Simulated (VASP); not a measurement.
# KRb16 in VASP: single point with PBE

Aim: the single point of KRb16 with PBE.

Everything below comes from runs of VASP 6.6.1. Logs are shortened: lines on timing, memory, paths and dates and some standing lists are left out, and cuts for length are marked.

### 1 The cell of the first run

The cell holds a slab with vacuum, 17 atoms: a = 11.180 Å, b = 9.682 Å, c = 24.858 Å, α = 90.00°, β = 90.00°, γ = 54.74°.

### 2 Single point, PBE

Contents of INCAR:

```
SYSTEM = KRb16
ALGO = Normal ; EDIFF = 1E-7
ENCUT = 520 ; GGA = PE
ISIF = 2 ; ISMEAR = 0
LASPH = .TRUE. ; LCHARG = .FALSE.
LREAL = Auto ; LWAVE = .FALSE.
NBANDS = 90 ; NELM = 60
PREC = Accurate ; SIGMA = 0.15
```

Contents of KPOINTS:

```
k-points
0
G
  2 2 1
  0 0 0
```

Contents of POSCAR:

```
KRb16
1.0
   11.1800000000      0.0000000000      0.0000000000
    5.5900000000      7.9054540000      0.0000000000
    0.0000000000      0.0000000000     24.8581810000
Rb K
16 1
Direct
   -0.2500000000      0.5000000000      0.0402282050
    0.2500000000      0.5000000000      0.0402282050
   -0.2500000000      1.0000000000      0.0402282050
    0.2500000000      1.0000000000      0.0402282050
   -0.0020146831      0.0018272195      0.2046937787
    0.5023737244      0.0019625691      0.2007359670
    0.0017093207      0.4999180313      0.2007488400
    0.4987489036      0.5038794736      0.2064628542
   -0.2274544501      0.4981391328      0.3619525097
    0.2245356342      0.5174131682      0.3647532778
   -0.2714213278      1.0244516001      0.3616811302
    0.2713235372      0.9909482744      0.3587338913
    0.0027594032      0.0171971148      0.5123194251
    0.4867695642      0.0366730361      0.5318581034
   -0.0220340142      0.5353488870      0.5408028447
    0.4943220786      0.5297275779      0.5145217182
    0.7164882601      0.1790576480      0.6615333600
```

Potentials or basis: VASP PAW PBE potentials, release 64 (Rb_sv, K_sv).

Command:

```sh
$ cat potpaw_PBE.64/Rb_sv/POTCAR potpaw_PBE.64/K_sv/POTCAR > POTCAR
$ mpirun -np 1 vasp_std > vasp.out
```

OUTCAR:

```text
SYSTEM = KRb16
   EDIFF = 1E-7
   ENCUT = 520
   GGA = PE
   ISIF = 2
   ISMEAR = 0
   LASPH = .TRUE.
   LREAL = Auto
   NELM = 60
   PREC = Accurate

 ion  position               nearest neighbor table
   1  0.750  0.500  0.040-   3 4.84   3 4.84   4 4.84   4 4.84   7 4.88   8 4.98   2 5.59   2 5.59
                             6 5.63   5 5.68
   2  0.250  0.500  0.040-   4 4.84   3 4.84   4 4.84   3 4.84   7 4.86   8 4.99   1 5.59   1 5.59
                             6 5.61   5 5.70
   3  0.750  0.000  0.040-   1 4.84   1 4.84   2 4.84   2 4.84   6 4.85   5 4.95   4 5.59   4 5.59
                             7 5.62   8 5.74
   4  0.250  0.000  0.040-   2 4.84   1 4.84   2 4.84   1 4.84   6 4.89   5 4.96   3 5.59   3 5.59
                             7 5.62   8 5.70
   5  0.998  0.002  0.205-   7 4.84   8 4.84   8 4.84   7 4.85  11 4.86  12 4.86   3 4.95   4 4.96
                            10 5.53   6 5.54   9 5.54   6 5.64   1 5.68   2 5.70
   6  0.502  0.002  0.201-  12 4.74  11 4.80   8 4.84   7 4.84   7 4.84   8 4.85   3 4.85   4 4.89
                             5 5.54   2 5.61   1 5.63   5 5.64   9 5.65  10 5.77
   7  0.002  0.500  0.201-   9 4.76  10 4.83   5 4.84   6 4.84   6 4.84   5 4.85   2 4.86   1 4.88
                             8 5.58   8 5.60   4 5.62   3 5.62  12 5.63  11 5.76
   8  0.499  0.504  0.206-   6 4.84   5 4.84   5 4.84   6 4.85   9 4.91  10 4.94   1 4.98   2 4.99
                            12 5.40  11 5.41   7 5.58   7 5.60   4 5.70   3 5.74
   9  0.773  0.498  0.362-   7 4.76  16 4.80  12 4.83  11 4.83  12 4.86  11 4.89   8 4.91  15 5.11
                            10 5.16  13 5.33   5 5.54   6 5.65
  10  0.225  0.517  0.365-  12 4.82   7 4.83  16 4.84  11 4.84  11 4.85  12 4.91   8 4.94  15 5.12
                             9 5.16  13 5.40   5 5.53  14 5.64   6 5.77
  11  0.729  0.024  0.362-   6 4.80  13 4.81   9 4.83  10 4.84  10 4.85   5 4.86   9 4.89  14 4.98
                            12 5.31   8 5.41  16 5.52   7 5.76
  12  0.271  0.991  0.359-   6 4.74  13 4.77  10 4.82   9 4.83   9 4.86   5 4.86  10 4.91  14 5.07
                            11 5.31  16 5.32   8 5.40   7 5.63
  13  0.003  0.017  0.512-  17 4.55  16 4.75  12 4.77  11 4.81  15 4.88  15 4.91  16 4.94   9 5.33
                            10 5.40  14 5.54  14 5.68
  14  0.487  0.037  0.532-  17 4.79  15 4.79  16 4.84  16 4.88  15 4.90  11 4.98  12 5.07  13 5.54
                            10 5.64  13 5.68
  15  0.978  0.535  0.541-  14 4.79  13 4.88  14 4.90  13 4.91   9 5.11  10 5.12  16 5.48  16 5.78

  16  0.494  0.530  0.515-  17 4.62  13 4.75   9 4.80  10 4.84  14 4.84  14 4.88  13 4.94  12 5.32
                            15 5.48  11 5.52  15 5.78
  17  0.716  0.179  0.662-  13 4.55  16 4.62  14 4.79

  LATTYP: Found a base centered orthorhombic cell.
 ALAT       =    11.1800000000
 B/A-ratio  =     1.4142135957
 C/A-ratio  =     2.2234508945

  Lattice vectors:

 A1 = (   5.5900000000,  -7.9054540000,   0.0000000000)
 A2 = (   5.5900000000,   7.9054540000,   0.0000000000)
 A3 = (   0.0000000000,   0.0000000000,  24.8581810000)

Analysis of symmetry for initial positions (statically):
=====================================================================
 Subroutine PRICEL returns:
 Original cell was already a primitive cell.

 Routine SETGRP: Setting up the symmetry group for a
 base centered orthorhombic supercell.

 Subroutine GETGRP returns: Found  1 space group operations
 (whereof  1 operations were pure point group operations)
 out of a pool of  8 trial point group operations.

The static configuration has the point symmetry C_1 .

Analysis of symmetry for dynamics (positions and initial velocities):
=====================================================================
 Subroutine PRICEL returns:
 Original cell was already a primitive cell.

 Routine SETGRP: Setting up the symmetry group for a
 base centered orthorhombic supercell.

 Subroutine GETGRP returns: Found  1 space group operations
 (whereof  1 operations were pure point group operations)
 out of a pool of  8 trial point group operations.

The dynamic configuration has the point symmetry C_1 .

 Subroutine INISYM returns: Found  1 space group operations
 (whereof  1 operations are pure point group operations),
 and found     1 'primitive' translations

----------------------------------------------------------------------------------------

                                     Primitive cell

  volume of cell :    2197.0400

  direct lattice vectors                    reciprocal lattice vectors
    11.180000000  0.000000000  0.000000000     0.089445438 -0.063247474  0.000000000
     5.590000000  7.905454000  0.000000000     0.000000000  0.126494949  0.000000000
[... 51 lines left out ...]

 Generating k-lattice:

  Cartesian coordinates                     Fractional coordinates (reciprocal lattice)
     0.044722719 -0.031623737  0.000000000     0.500000000  0.000000000  0.000000000
     0.000000000  0.063247474  0.000000000     0.000000000  0.500000000  0.000000000
     0.000000000  0.000000000  0.040228205     0.000000000  0.000000000  1.000000000

  Length of vectors
     0.054773920  0.063247474  0.040228205

  Shift w.r.t. Gamma in fractional coordinates (k-lattice)
     0.000000000  0.000000000  0.000000000

 Subroutine IBZKPT returns following result:
 ===========================================

 Found      4 irreducible k-points:

 Following reciprocal coordinates:
            Coordinates               Weight
  0.000000  0.000000  0.000000      1.000000
  0.500000  0.000000  0.000000      1.000000
  0.500000  0.500000  0.000000      1.000000
  0.000000  0.500000  0.000000      1.000000
   k-points           NKPTS =      4   k-points in BZ     NKDIM =      4   number of bands    NBANDS=     90
   number of dos      NEDOS =    301   number of ions     NIONS =     17
   total plane-waves  NPLWV = ******
   dimension x,y,z NGX =    84 NGY =   72 NGZ =  192
   dimension x,y,z NGXF=   168 NGYF=  144 NGZF=  384
   ions per type =              16   1
   NGX,Y,Z   is equivalent  to a cutoff of  12.49, 12.36, 12.84 a.u.
   NGXF,Y,Z  is equivalent  to a cutoff of  24.98, 24.73, 25.68 a.u.
 SYSTEM =  KRb16
   PREC   = accura    normal or accurate (medium, high low for compatibility)
   ISTART =      0    job   : 0-new  1-cont  2-samecut
   ICHARG =      2    charge: 1-file 2-atom 10-const
   ISPIN  =      1    spin polarized calculation?
   LNONCOLLINEAR =      F non collinear calculations
   LSORBIT =      F    spin-orbit coupling
   LASPH  =      T    aspherical Exc in radial PAW
   ENCUT  =  520.0 eV  38.22 Ry    6.18 a.u.  20.79 18.00 46.22*2*pi/ulx,y,z
   NELM   =     60;   NELMIN=  2; NELMDL= -5     # of ELM steps
   EDIFF  = 0.1E-06   stopping-criterion for ELM
   LREAL  =      T    real-space projection
   EDIFFG = 0.1E-05   stopping-criterion for IOM
   NSW    =      0    number of steps for IOM
   IBRION =     -1    ionic relax: 0-MD 1-quasi-New 2-CG
   NFREE  =      0    steps in history (QN), initial steepest desc. (CG)
   ISIF   =      2    stress and relaxation
   ISYM   =      2    0-nonsym 1-usesym 2-fastsym
   POTIM  = 0.5000    time-step for ionic-motion
   TEBEG  =    0.0;   TEEND  =   0.0 temperature during run
   PSTRESS=    0.0 pullay stress
   NELECT =     153.0000    total number of electrons
   NUPDOWN=      -1.0000    fix difference up-down
   EMIN   =  10.00;   EMAX   =-10.00  energy-range for DOS
   EFERMI =   0.00;   METHOD = LEGACY
   ISMEAR =     0;   SIGMA  =   0.15  broadening in eV -4-tet -1-fermi 0-gaus
   EFERMI_NEDOS =   21; number of points for ismear=-14 and -15
   IALGO  =     38    algorithm
   IMIX   =      4    mixing-type and parameters
     AMIX     =   0.40;   BMIX     =  1.00
     AMIX_MAG =   1.60;   BMIX_MAG =  1.00
  volume/ion in A,a.u.               =     129.24       872.14
  Fermi-wavevector in a.u.,A,eV,Ry     =   0.673534  1.272794  6.172251  0.453648
  Thomas-Fermi vector in A             =   1.749982
   LORBIT       =      0    0 simple, 1 ext, 2 COOP (PROOUT), +10 PAW based schemes
   GGA     = PE    functional components
   LHFCALC =     F    Hartree Fock is set to
   AEXX    =    0.0000 exact exchange contribution
   IVDW    =     0    specifies the selected vdW correction
   LEPSILON=     F    determine dielectric tensor
   LRPA    =     F    only Hartree local field effects (RPA)
 non-spin polarized calculation
 Gauss-broadening in eV      SIGMA  =   0.15
  energy-cutoff  :      520.00
  volume of cell :     2197.04
 maximum number of plane-waves:     59158
 NGX is ok and might be reduce to    84

 number of electron     153.0000001 magnetization

 Free energy of the ion-electron system (eV)
  ---------------------------------------------------
  ext. energy  EPLUGINS =         0.00000000
  ---------------------------------------------------
  free energy    TOTEN  =       -14.58754299 eV

  energy without entropy =      -14.30728414  energy(sigma->0) =      -14.44741357

 E-fermi :  -0.5529     XC(G=0):  -4.2622

 val. band max:       -0.6247701895   @ k =   0.5000   0.0000   0.0000
 cond. band min:      -0.5475733678   @ k =   0.0000   0.5000   0.0000
 fundamental gap:      0.0771968218
 Fermi energy:        -0.5528634992

 k-point     1 :       0.0000    0.0000    0.0000
  band No.  band energies     occupation
      1     -33.3248      2.00000
      2     -29.7283      2.00000
      3     -29.7145      2.00000
      4     -29.7080      2.00000
      5     -29.7002      2.00000
      6     -29.6839      2.00000
[... 353 lines left out ...]
     87       0.5875      0.00000
     88       0.6205      0.00000
 [bands above 88 left out]

------------------------ aborting loop because EDIFF is reached ----------------------------------------

  FORCE on cell =-STRESS in cart. coord.  units (eV):
  Direction    XX          YY          ZZ          XY          YZ          ZX
  --------------------------------------------------------------------------------------
  -------------------------------------------------------------------------------------
  Total        0.4919505      0.7636520      0.0334814     -0.1585138     -0.0658049     -0.0918949
  in kB        0.3587518      0.5568883      0.0244161     -0.1155952     -0.0479878     -0.0670137
  external PRESSURE =       0.3133521 kB  Pullay stress =       0.0000000 kB

 VOLUME and BASIS-vectors are now :
 -----------------------------------------------------------------------------
  energy-cutoff  :      520.00
  volume of cell :     2197.04
      direct lattice vectors                 reciprocal lattice vectors
    11.180000000  0.000000000  0.000000000     0.089445438 -0.063247474  0.000000000
     5.590000000  7.905454000  0.000000000     0.000000000  0.126494949  0.000000000
     0.000000000  0.000000000 24.858181000     0.000000000  0.000000000  0.040228205

 POSITION                                       TOTAL-FORCE (eV/Angst)
 -----------------------------------------------------------------------------------
     11.18000      3.95273      1.00000        -0.009956     -0.002488      0.002417
      5.59000      3.95273      1.00000         0.011350      0.001326      0.003322
      8.38500      0.00000      1.00000         0.008386      0.004308     -0.010778
      2.79500      0.00000      1.00000        -0.005581     -0.002029      0.006927
     11.16769      0.01444      5.08832        -0.001995      0.002060     -0.001461
      5.62751      0.01551      4.98993         0.005803     -0.002046     -0.008278
[... 9 lines left out ...]
      8.48770      4.18774     12.79007         0.006014     -0.002561      0.009160
      9.01127      1.41553     16.44452        -0.005305     -0.019181      0.001744
 -----------------------------------------------------------------------------------
    total drift:                               -0.002236     -0.002911      0.001365

  FREE ENERGIE OF THE ION-ELECTRON SYSTEM (eV)
  ---------------------------------------------------
  free  energy   TOTEN  =       -14.5875429914 eV

  energy  without entropy=      -14.3072841438  energy(sigma->0) =      -14.44741357
```

It took 33 min on 1 thread of Intel Xeon Platinum 8488C (Sapphire Rapids), shared host; peak memory 1.9 GiB.

Results:

```
Free energy            : -14.5875 eV
Largest force          : 0.025 eV/Å
Band gap on the k mesh : zero (an odd number of electrons rules out a gap without spin polarisation)
```

Forces in eV/Å, atoms in the order of the input:
```
Rb  -0.010 -0.002  0.002
Rb   0.011  0.001  0.003
Rb   0.008  0.004 -0.011
Rb  -0.006 -0.002  0.007
Rb  -0.002  0.002 -0.001
Rb   0.006 -0.002 -0.008
Rb   0.001  0.003 -0.003
Rb  -0.001 -0.003  0.001
Rb  -0.006 -0.004  0.007
Rb   0.008  0.006  0.005
Rb   0.003  0.005  0.000
Rb  -0.004 -0.005  0.006
Rb   0.009  0.010 -0.003
Rb  -0.016  0.005 -0.018
Rb  -0.002  0.004  0.003
Rb   0.006 -0.003  0.009
K   -0.005 -0.019  0.002
```

Caveat: there is no dipole correction, which matters where the two faces differ.

The gap in the log of VASP goes by the Fermi energy; the results here count the filled bands.